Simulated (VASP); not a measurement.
# Sb2O (C222) in VASP: single point with PBE

Aim: the single point of Sb2O with PBE.

Everything below comes from runs of VASP 6.6.1. Logs are shortened: lines on timing, memory, paths and dates and some standing lists are left out, and cuts for length are marked.

### Step 1. The cell of the first run

Symmetry: C222, No. 21, orthorhombic system. Conventional cell: a = 4.405 Å, b = 4.416 Å, c = 6.656 Å, α = 90.00°, β = 90.00°, γ = 90.00°. Within 3.2 Å of Sb (site symmetry 2) lie 2 O at 2.33 Å and 4 Sb at 3.12 Å. Within 3.2 Å of O (site symmetry 222) lie 4 Sb at 2.33 Å and 4 O at 3.12 Å.

The cell was generated, and may not be a known phase.

### Step 2. Single point, PBE

INCAR

```
SYSTEM = Sb2O
PREC = Accurate
ENCUT = 600
EDIFF = 1E-6
ISMEAR = 0
SIGMA = 0.2
LREAL = .False.
LASPH = .True.
NELM = 120
ALGO = Normal
ISIF = 2
LWAVE = .False.
LCHARG = .True.
GGA = PE
LELF = .True.
LVHAR = .True.
NBANDS = 15
GGA_COMPAT = .False.
```

KPOINTS

```
Automatic mesh
0
Gamma
  6 6 4
  0 0 0
```

POSCAR

```
Sb2O
1.0
    2.2082280674     -2.2026373392      0.0000000000
    2.2082280674      2.2026373392      0.0000000000
    0.0000000000      0.0000000000      6.6562642073
Sb O
2 1
Direct
    0.0000000000      0.5000000000      0.2592547025
    0.5000000000      0.0000000000      0.7407452975
    0.0000000000      0.0000000000      0.0000000000
```

Potentials or basis: VASP PAW PBE potentials, release 64 (Sb, O).

The run is started by

```sh
$ cat potpaw_PBE.64/Sb/POTCAR potpaw_PBE.64/O/POTCAR > POTCAR
$ mpirun -np 1 vasp_std > vasp.out
```

OUTCAR:

```text
SYSTEM = Sb2O
   PREC = Accurate
   ENCUT = 600
   EDIFF = 1E-6
   ISMEAR = 0
   LREAL = .False.
   LASPH = .True.
   NELM = 120
   ISIF = 2
   GGA = PE

 ion  position               nearest neighbor table
   1  0.000  0.500  0.259-   3 2.33   3 2.33
   2  0.500  0.000  0.741-   3 2.33   3 2.33
   3  0.000  0.000  0.000-   1 2.33   2 2.33   1 2.33   2 2.33

  LATTYP: Found a base centered orthorhombic cell.
 ALAT       =     4.4052746784
 B/A-ratio  =     1.0025381973
 C/A-ratio  =     1.5109759761

  Lattice vectors:

 A1 = (  -2.2082280674,  -2.2026373392,   0.0000000000)
 A2 = (   2.2082280674,  -2.2026373392,   0.0000000000)
 A3 = (   0.0000000000,   0.0000000000,   6.6562642073)

Analysis of symmetry for initial positions (statically):
=====================================================================
 Subroutine PRICEL returns:
 Original cell was already a primitive cell.

 Routine SETGRP: Setting up the symmetry group for a
 base centered orthorhombic supercell.

 Subroutine GETGRP returns: Found  4 space group operations
 (whereof  4 operations were pure point group operations)
 out of a pool of  8 trial point group operations.

The static configuration has the point symmetry D_2 .

Analysis of symmetry for dynamics (positions and initial velocities):
=====================================================================
 Subroutine PRICEL returns:
 Original cell was already a primitive cell.

 Routine SETGRP: Setting up the symmetry group for a
 base centered orthorhombic supercell.

 Subroutine GETGRP returns: Found  4 space group operations
 (whereof  4 operations were pure point group operations)
 out of a pool of  8 trial point group operations.

The dynamic configuration has the point symmetry D_2 .

 Subroutine INISYM returns: Found  4 space group operations
 (whereof  4 operations are pure point group operations),
 and found     1 'primitive' translations

----------------------------------------------------------------------------------------

                                     Primitive cell

  volume of cell :      64.7511

  direct lattice vectors                    reciprocal lattice vectors
     2.208228067 -2.202637339  0.000000000     0.226425888 -0.227000601  0.000000000
     2.208228067  2.202637339  0.000000000     0.226425888  0.227000601  0.000000000
     0.000000000  0.000000000  6.656264207     0.000000000  0.000000000  0.150234421

  length of vectors
     3.118955345  3.118955345  6.656264207     0.320621202  0.320621202  0.150234421

  position of ions in fractional coordinates (direct lattice)
     0.000000000  0.500000000  0.259254703
     0.500000000  0.000000000  0.740745297
     0.000000000  0.000000000  0.000000000

  ion indices of the primitive-cell ions
[... 93 lines left out ...]
   IALGO  =     38    algorithm
   IMIX   =      4    mixing-type and parameters
     AMIX     =   0.40;   BMIX     =  1.00
     AMIX_MAG =   1.60;   BMIX_MAG =  1.00
  volume/ion in A,a.u.               =      21.58       145.65
  Fermi-wavevector in a.u.,A,eV,Ry     =   1.027304  1.941323 14.358958  1.055354
  Thomas-Fermi vector in A             =   2.161242
   LORBIT       =      0    0 simple, 1 ext, 2 COOP (PROOUT), +10 PAW based schemes
   GGA     = PE    functional components
   LHFCALC =     F    Hartree Fock is set to
   AEXX    =    0.0000 exact exchange contribution
   IVDW    =     0    specifies the selected vdW correction
   LEPSILON=     F    determine dielectric tensor
   LRPA    =     F    only Hartree local field effects (RPA)
 non-spin polarized calculation
 Gauss-broadening in eV      SIGMA  =   0.20
  energy-cutoff  :      600.00
  volume of cell :       64.75
 maximum number of plane-waves:      2187
 NGX is ok and might be reduce to    28

 number of electron      15.9999997 magnetization

 Free energy of the ion-electron system (eV)
  ---------------------------------------------------
  ext. energy  EPLUGINS =         0.00000000
  ---------------------------------------------------
  free energy    TOTEN  =       -14.41378319 eV

  energy without entropy =      -14.40368054  energy(sigma->0) =      -14.40873186

 E-fermi :   7.3751     XC(G=0): -10.0181

 val. band max:        7.3503330616   @ k =   0.3333   0.0000   0.0000
 cond. band min:       7.6603595718   @ k =   0.0000   0.0000   0.5000
 fundamental gap:      0.3100265102
 Fermi energy:         7.3750829868

 k-point     1 :       0.0000    0.0000    0.0000
  band No.  band energies     occupation
      1     -12.1449      2.00000
      2      -4.0419      2.00000
      3      -3.5802      2.00000
      4       3.5383      2.00000
      5       3.6433      2.00000
      6       3.6439      2.00000
      7       4.7679      2.00000
      8      10.6722      0.00000
      9      11.6014      0.00000
     10      11.6128      0.00000
     11      11.8759      0.00000
     12      11.8830      0.00000
     13      13.4353      0.00000
     14      14.6825      0.00000
[... 401 lines left out ...]
      2      -0.9607      2.00000
      3      -0.7623      2.00000
      4       1.4748      2.00000
      5       2.7121      2.00000
      6       3.3425      2.00000
      7       4.3993      2.00000
      8       5.9772      2.00000
      9       6.6253      2.00000
     10       8.4561      0.00000
     11       9.8239      0.00000
     12      10.4329      0.00000
     13      12.6848      0.00000
     14      12.9887      0.00000
     15      13.7691      0.00000

 [... further k-points ...]

------------------------ aborting loop because EDIFF is reached ----------------------------------------

  FORCE on cell =-STRESS in cart. coord.  units (eV):
  Direction    XX          YY          ZZ          XY          YZ          ZX
  --------------------------------------------------------------------------------------
  -------------------------------------------------------------------------------------
  Total       -0.2511381     -0.2124401     -0.1912098      0.0000000      0.0000000      0.0000000
  in kB       -6.2140646     -5.2565357     -4.7312201      0.0000000      0.0000000      0.0000000
  external PRESSURE =      -5.4006068 kB  Pullay stress =       0.0000000 kB

 VOLUME and BASIS-vectors are now :
 -----------------------------------------------------------------------------
  energy-cutoff  :      600.00
  volume of cell :       64.75
      direct lattice vectors                 reciprocal lattice vectors
     2.208228067 -2.202637339  0.000000000     0.226425888 -0.227000601  0.000000000
     2.208228067  2.202637339  0.000000000     0.226425888  0.227000601  0.000000000
     0.000000000  0.000000000  6.656264207     0.000000000  0.000000000  0.150234421

 POSITION                                       TOTAL-FORCE (eV/Angst)
 -----------------------------------------------------------------------------------
      1.10411      1.10132      1.72567         0.000000     -0.000000     -0.047588
      1.10411     -1.10132      4.93060        -0.000000     -0.000000      0.047588
      0.00000      0.00000      0.00000         0.000000      0.000000      0.000000
 -----------------------------------------------------------------------------------
    total drift:                               -0.000000      0.000000     -0.000000

  FREE ENERGIE OF THE ION-ELECTRON SYSTEM (eV)
  ---------------------------------------------------
  free  energy   TOTEN  =       -14.4137831864 eV

  energy  without entropy=      -14.4036805424  energy(sigma->0) =      -14.40873186
```

stdout:

```text
POSCAR found type information on POSCAR SbO
 POSCAR found :  2 types and       3 ions
 scaLAPACK will be used
 LDA part: xc-table for (Slater+PW92), standard interpolation
 POSCAR, INCAR and KPOINTS ok, starting setup
 FFT: planning ... GRIDC
 FFT: planning ... GRID_SOFT
 FFT: planning ... GRID
 WAVECAR not read
 entering main loop
```

Run time: 78 s. Hardware: 1 thread of Intel Xeon 8481C, shared host; peak memory 0.21 GiB.

What came out:

| Item | Value |
| --- | --- |
| Free energy | -14.4138 eV |
| Pressure | -0.5 GPa |
| Largest force | 0.048 eV/Å |
| Band gap on the k mesh | zero (bands 8 and 9 overlap by 5.39 eV) |

Forces in eV/Å, atoms in the order of the input:
```
Sb   0.000  0.000 -0.048
Sb   0.000  0.000  0.048
O    0.000  0.000  0.000
```

Levels at points of the mesh, in eV from the Fermi level:
```
           k point  band 5  band 6  band 7  band 8  band 9  band 10  band 11  band 12
(0.00, 0.00, 0.00)   -3.73   -3.73   -2.61    3.30    4.23     4.24     4.50     4.51
(0.50, 0.00, 0.00)   -5.38   -4.18   -3.42   -1.09    1.45     2.00     5.79     6.43
(0.50, 0.50, 0.00)   -3.62   -3.61   -3.48   -2.32   -2.09     1.37     2.10     2.10
(0.00, 0.00, 0.50)   -3.72   -3.72    0.29    0.67    3.61     3.62     5.24     5.26
(0.50, 0.00, 0.50)   -5.08   -3.42   -2.84   -2.83    1.20     3.01     5.80     6.30
(0.50, 0.50, 0.50)   -3.74   -3.73   -2.98   -2.79   -1.18    -0.11     3.10     3.11
```

Caveat: spin-orbit coupling is left out, which moves the levels of the heavy elements.

The gap in the log of VASP goes by the Fermi energy; the results here count the filled bands.